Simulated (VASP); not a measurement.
# Be2S3 (P4mm) in VASP: relaxation of cell and atoms with PBE

Aim: the relaxation of cell and atoms of Be2S3 with PBE.

All numbers are computed with VASP 6.6.1; they aren't measurements. Logs are shortened: lines on timing, memory, paths and dates and some standing lists are left out, and cuts for length are marked.

## Step 1: The cell of the first run

Symmetry: P4mm, No. 99, tetragonal system. Conventional cell: a = 4.002 Å, b = 4.002 Å, c = 5.205 Å, α = 90.00°, β = 90.00°, γ = 90.00°. Be (site symmetry 4mm) has 8 S at 2.65 to 3.16 Å and 4 Be at 3.11 Å within 3.5 Å. Be (site symmetry 4mm) has 6 S at 2.51 to 2.96 Å and 4 Be at 3.11 Å within 3.3 Å. S (site symmetry 2mm) has 2 S at 2.03 Å and 2 Be at 2.65 Å within 2.7 Å. S (site symmetry 4mm) has 4 S at 2.03 Å and 2 Be at 2.51 to 2.70 Å within 2.7 Å.

The cell was generated, and may not be a known phase.

## Step 2: Relaxation of cell and atoms, PBE

INCAR reads:

```
PREC = Accurate ; ENCUT = 600
EDIFF = 1E-7 ; ISMEAR = 0
SIGMA = 0.2 ; LREAL = F
LASPH = T ; NELM = 120
ALGO = Normal ; ISIF = 3
LWAVE = F ; LCHARG = F
GGA = PE ; IBRION = 2
NSW = 36 ; EDIFFG = -0.08
GGA_COMPAT = F ; NELMIN = 4
```

KPOINTS reads:

```
Automatic mesh
0
Gamma
  4 4 3
```

POSCAR reads:

```
Be2S3
1.0
    4.0023059000      0.0000000000      0.0000000000
    0.0000000000      4.0023059000      0.0000000000
    0.0000000000      0.0000000000      5.2047053600
Be S
2 3
Direct
    0.0000000000      0.0000000000      0.3985107100
    0.5000000000      0.5000000000      0.1507930800
    0.5000000000      0.0000000000      0.7321527800
    0.0000000000      0.5000000000      0.7321527800
    0.5000000000      0.5000000000      0.6686922500
```

Potentials or basis: VASP PAW PBE potentials, release 64 (Be, S).

Launch:

```bash
cat potpaw_PBE.64/Be/POTCAR potpaw_PBE.64/S/POTCAR > POTCAR
mpirun -np 1 vasp_std > vasp.out
```

OUTCAR:

```text
PREC = Accurate
   ENCUT = 600
   EDIFF = 1E-7
   ISMEAR = 0
   LREAL = F
   LASPH = T
   NELM = 120
   ISIF = 3
   GGA = PE
   IBRION = 2
   NSW = 36
   EDIFFG = -0.08
   NELMIN = 4

 ion  position               nearest neighbor table
   1  0.000  0.000  0.399-
   2  0.500  0.500  0.151-   5 2.51
   3  0.500  0.000  0.732-   5 2.03   5 2.03
   4  0.000  0.500  0.732-   5 2.03   5 2.03
   5  0.500  0.500  0.669-   3 2.03   4 2.03   3 2.03   4 2.03   2 2.51

  LATTYP: Found a simple tetragonal cell.
 ALAT       =     4.0023059000
 C/A-ratio  =     1.3004266765

  Lattice vectors:

 A1 = (   4.0023059000,   0.0000000000,   0.0000000000)
 A2 = (   0.0000000000,   4.0023059000,   0.0000000000)
 A3 = (   0.0000000000,   0.0000000000,   5.2047053600)

Analysis of symmetry for initial positions (statically):
=====================================================================
 Subroutine PRICEL returns:
 Original cell was already a primitive cell.

 Routine SETGRP: Setting up the symmetry group for a
 simple tetragonal supercell.

 Subroutine GETGRP returns: Found  8 space group operations
 (whereof  8 operations were pure point group operations)
 out of a pool of 16 trial point group operations.

The static configuration has the point symmetry C_4v.

Analysis of symmetry for dynamics (positions and initial velocities):
=====================================================================
 Subroutine PRICEL returns:
 Original cell was already a primitive cell.

 Routine SETGRP: Setting up the symmetry group for a
 simple tetragonal supercell.

 Subroutine GETGRP returns: Found  8 space group operations
 (whereof  8 operations were pure point group operations)
 out of a pool of 16 trial point group operations.

The dynamic configuration has the point symmetry C_4v.

 Subroutine INISYM returns: Found  8 space group operations
 (whereof  8 operations are pure point group operations),
 and found     1 'primitive' translations

----------------------------------------------------------------------------------------

                                     Primitive cell

  volume of cell :      83.3713

  direct lattice vectors                    reciprocal lattice vectors
     4.002305900  0.000000000  0.000000000     0.249855964  0.000000000  0.000000000
     0.000000000  4.002305900  0.000000000     0.000000000  0.249855964  0.000000000
     0.000000000  0.000000000  5.204705360     0.000000000  0.000000000  0.192133835

  length of vectors
     4.002305900  4.002305900  5.204705360     0.249855964  0.249855964  0.192133835

  position of ions in fractional coordinates (direct lattice)
     0.000000000  0.000000000  0.398510710
     0.500000000  0.500000000  0.150793080
     0.500000000  0.000000000  0.732152780
     0.000000000  0.500000000  0.732152780
     0.500000000  0.500000000  0.668692250

  ion indices of the primitive-cell ions
   primitive index   ion index
                 1           1
                 2           2
                 3           3
                 4           4
                 5           5

----------------------------------------------------------------------------------------

 KPOINTS: Automatic mesh

Automatic generation of k-mesh.
 Grid dimensions read from file:
 generate k-points for:    4    4    3

 Generating k-lattice:

  Cartesian coordinates                     Fractional coordinates (reciprocal lattice)
     0.062463991  0.000000000  0.000000000     0.250000000  0.000000000  0.000000000
     0.000000000  0.062463991  0.000000000     0.000000000  0.250000000  0.000000000
     0.000000000  0.000000000  0.064044612     0.000000000  0.000000000  0.333333333

  Length of vectors
     0.062463991  0.062463991  0.064044612

  Shift w.r.t. Gamma in fractional coordinates (k-lattice)
     0.000000000  0.000000000  0.000000000

 Subroutine IBZKPT returns following result:
 ===========================================

 Found     12 irreducible k-points:

 Following reciprocal coordinates:
            Coordinates               Weight
  0.000000  0.000000  0.000000      1.000000
  0.250000  0.000000  0.000000      4.000000
  0.500000  0.000000  0.000000      2.000000
  0.250000  0.250000  0.000000      4.000000
  0.500000  0.250000  0.000000      4.000000
  0.500000  0.500000  0.000000      1.000000
  0.000000  0.000000  0.333333      2.000000
  0.250000  0.000000  0.333333      8.000000
  0.500000  0.000000  0.333333      4.000000
  0.250000  0.250000  0.333333      8.000000
  0.500000  0.250000  0.333333      8.000000
  0.500000  0.500000  0.333333      2.000000
   k-points           NKPTS =     12   k-points in BZ     NKDIM =     12   number of bands    NBANDS=     15
   number of dos      NEDOS =    301   number of ions     NIONS =      5
   total plane-waves  NPLWV =  43008
   dimension x,y,z NGX =    32 NGY =   32 NGZ =   42
   dimension x,y,z NGXF=    64 NGYF=   64 NGZF=   84
   ions per type =               2   3
   NGX,Y,Z   is equivalent  to a cutoff of  13.29, 13.29, 13.42 a.u.
   NGXF,Y,Z  is equivalent  to a cutoff of  26.58, 26.58, 26.83 a.u.
 SYSTEM =  unknown system
   PREC   = accura    normal or accurate (medium, high low for compatibility)
   ISTART =      0    job   : 0-new  1-cont  2-samecut
   ICHARG =      2    charge: 1-file 2-atom 10-const
   ISPIN  =      1    spin polarized calculation?
   LNONCOLLINEAR =      F non collinear calculations
   LSORBIT =      F    spin-orbit coupling
   LASPH  =      T    aspherical Exc in radial PAW
   ENCUT  =  600.0 eV  44.10 Ry    6.64 a.u.   7.99  7.99 10.40*2*pi/ulx,y,z
   NELM   =    120;   NELMIN=  4; NELMDL= -5     # of ELM steps
   EDIFF  = 0.1E-06   stopping-criterion for ELM
   LREAL  =      F    real-space projection
   EDIFFG = -.8E-01   stopping-criterion for IOM
   NSW    =     36    number of steps for IOM
   IBRION =      2    ionic relax: 0-MD 1-quasi-New 2-CG
   NFREE  =      1    steps in history (QN), initial steepest desc. (CG)
   ISIF   =      3    stress and relaxation
   ISYM   =      2    0-nonsym 1-usesym 2-fastsym
   POTIM  = 0.5000    time-step for ionic-motion
   TEBEG  =    0.0;   TEEND  =   0.0 temperature during run
   PSTRESS=    0.0 pullay stress
   NELECT =      22.0000    total number of electrons
   NUPDOWN=      -1.0000    fix difference up-down
   EMIN   =  10.00;   EMAX   =-10.00  energy-range for DOS
   EFERMI =   0.00;   METHOD = LEGACY
   ISMEAR =     0;   SIGMA  =   0.20  broadening in eV -4-tet -1-fermi 0-gaus
   EFERMI_NEDOS =   21; number of points for ismear=-14 and -15
   IALGO  =     38    algorithm
   IMIX   =      4    mixing-type and parameters
     AMIX     =   0.40;   BMIX     =  1.00
     AMIX_MAG =   1.60;   BMIX_MAG =  1.00
  volume/ion in A,a.u.               =      16.67       112.52
  Fermi-wavevector in a.u.,A,eV,Ry     =   1.050050  1.984308 15.001864  1.102606
  Thomas-Fermi vector in A             =   2.185038
   LORBIT       =      0    0 simple, 1 ext, 2 COOP (PROOUT), +10 PAW based schemes
   GGA     = PE    functional components
   LHFCALC =     F    Hartree Fock is set to
   AEXX    =    0.0000 exact exchange contribution
   IVDW    =     0    specifies the selected vdW correction
   LEPSILON=     F    determine dielectric tensor
   LRPA    =     F    only Hartree local field effects (RPA)
 conjugate gradient relaxation of ions
 non-spin polarized calculation
 Gauss-broadening in eV      SIGMA  =   0.20
  energy-cutoff  :      600.00
  volume of cell :       83.37
 maximum number of plane-waves:      2824
 NGX is ok and might be reduce to    32

--------------------------------------- Ionic step        1  -------------------------------------------

 number of electron      22.0000000 magnetization

 Free energy of the ion-electron system (eV)
  ---------------------------------------------------
  ext. energy  EPLUGINS =         0.00000000
  ---------------------------------------------------
  free energy    TOTEN  =       -12.20265077 eV

  energy without entropy =      -12.14645998  energy(sigma->0) =      -12.17455537

------------------------ aborting loop because EDIFF is reached ----------------------------------------

  FORCE on cell =-STRESS in cart. coord.  units (eV):
  Direction    XX          YY          ZZ          XY          YZ          ZX
  --------------------------------------------------------------------------------------
  -------------------------------------------------------------------------------------
  Total       14.0296147     14.0296147     -4.1720656      0.0000000      0.0000000      0.0000000
  in kB      269.6122496    269.6122496    -80.1761143      0.0000000      0.0000000      0.0000000
  external PRESSURE =     153.0161283 kB  Pullay stress =       0.0000000 kB
[... 98 lines left out ...]
  FREE ENERGIE OF THE ION-ELECTRON SYSTEM (eV)
  ---------------------------------------------------
  free  energy   TOTEN  =       -14.5215142525 eV

  energy  without entropy=      -14.4669616536  energy(sigma->0) =      -14.49423795

 E-fermi :   6.1317     XC(G=0):  -9.3551

 val. band max:        5.9976037794   @ k =   0.5000   0.5000   0.0000
 cond. band min:       6.1350562164   @ k =   0.0000   0.0000   0.3333
 fundamental gap:      0.1374524370
 Fermi energy:         6.1316566159

 k-point     1 :       0.0000    0.0000    0.0000
  band No.  band energies     occupation
      1     -12.2836      2.00000
      2      -7.4219      2.00000
      3      -5.3722      2.00000
      4      -3.5667      2.00000
      5      -3.5667      2.00000
      6      -1.8871      2.00000
      7       1.7605      2.00000
      8       1.7605      2.00000
      9       3.5958      2.00000
     10       3.6252      2.00000
     11       3.8185      2.00000
     12       6.3773      0.08239
     13       9.0582      0.00000
     14       9.0582      0.00000
[... 185 lines left out ...]
      2      -8.9030      2.00000
      3      -8.9030      2.00000
      4      -1.7690      2.00000
      5      -1.7334      2.00000
      6       1.1141      2.00000
      7       1.1141      2.00000
      8       2.5115      2.00000
      9       3.0766      2.00000
     10       3.0766      2.00000
     11       4.2521      2.00000
     12       4.3025      2.00000
     13       5.4841      2.00000
     14       8.3953      0.00000
     15       9.0049      0.00000

[... ionic steps 4 to 20 ...]

--------------------------------------- Ionic step       21  -------------------------------------------

 number of electron      21.9999993 magnetization

------------------------ aborting loop because EDIFF is reached ----------------------------------------
[... 73 lines left out ...]
--------------------------------------- Ionic step       23  -------------------------------------------

 number of electron      21.9999994 magnetization

 Free energy of the ion-electron system (eV)
  ---------------------------------------------------
  ext. energy  EPLUGINS =         0.00000000
  ---------------------------------------------------
  free energy    TOTEN  =       -17.97201989 eV

  energy without entropy =      -17.94541540  energy(sigma->0) =      -17.95871764

 E-fermi :   5.7714     XC(G=0):  -9.0209

 val. band max:        5.3039853607   @ k =   0.0000   0.0000   0.0000
 cond. band min:       5.8171489757   @ k =   0.0000   0.0000   0.3333
 fundamental gap:      0.5131636151
 Fermi energy:         5.7713902827

 k-point     1 :       0.0000    0.0000    0.0000
  band No.  band energies     occupation
      1     -12.4858      2.00000
      2      -8.0543      2.00000
      3      -6.2103      2.00000
      4      -3.8379      2.00000
      5      -3.8379      2.00000
      6      -2.1915      2.00000
      7       0.8795      2.00000
      8       0.8795      2.00000
      9       2.8853      2.00000
     10       2.9732      2.00000
     11       3.5217      2.00000
     12       5.3040      1.99905
     13       8.0743      0.00000
     14       8.3407      0.00000
[... 229 lines left out ...]
  FREE ENERGIE OF THE ION-ELECTRON SYSTEM (eV)
  ---------------------------------------------------
  free  energy   TOTEN  =       -17.9720198866 eV

  energy  without entropy=      -17.9454153954  energy(sigma->0) =      -17.95871764

 reached required accuracy - stopping structural energy minimisation
```

Run time: 4.4 min. Hardware: 1 thread of Intel Xeon 8481C, shared host; peak memory 0.2 GiB.

What came out:

| Property | Result |
| --- | --- |
| Free energy | -17.9720 eV |
| Relaxed volume | 18.17 Å³/atom |
| Relaxed cell | a = 4.665 Å, b = 4.665 Å, c = 4.174 Å, α = 90.00°, β = 90.00°, γ = 90.00° |
| Space group after relaxing (to 0.1 Å) | P4mm (No. 99) |
| Pressure after relaxing | -0.3 GPa |
| Largest force after relaxing | 0.065 eV/Å |
| Band gap on the k mesh | zero (bands 11 and 12 overlap by 2.77 eV) |

Forces in eV/Å, atoms in the order of the input:
```
Be   0.000  0.000  0.065
Be   0.000  0.000 -0.027
S    0.000  0.000  0.013
S    0.000  0.000  0.013
S    0.000  0.000 -0.064
```

Final structure:
```xyz
5
Lattice="4.6655 0.0000 0.0000 0.0000 4.6655 0.0000 0.0000 0.0000 4.1743" Properties=species:S:1:pos:R:3 pbc="T T T"
Be    0.0000    0.0000    2.6080
Be    2.3327    2.3327    0.6120
S     2.3327    4.6655    2.6426
S     4.6655    2.3327    2.6426
S     2.3327    2.3327    2.6916
```

Caveat: the k points lie up to 0.50 Å⁻¹ apart in the final cell, too coarse for converged energies and pressures of a metal; a cell axis changed by over 15 % at a fixed basis, so the end point is rough; the relaxation stopped at a loose force limit of 0.08 eV/Å, so its end isn't a converged minimum.

The gap in the log of VASP goes by the Fermi energy; the results here count the filled bands.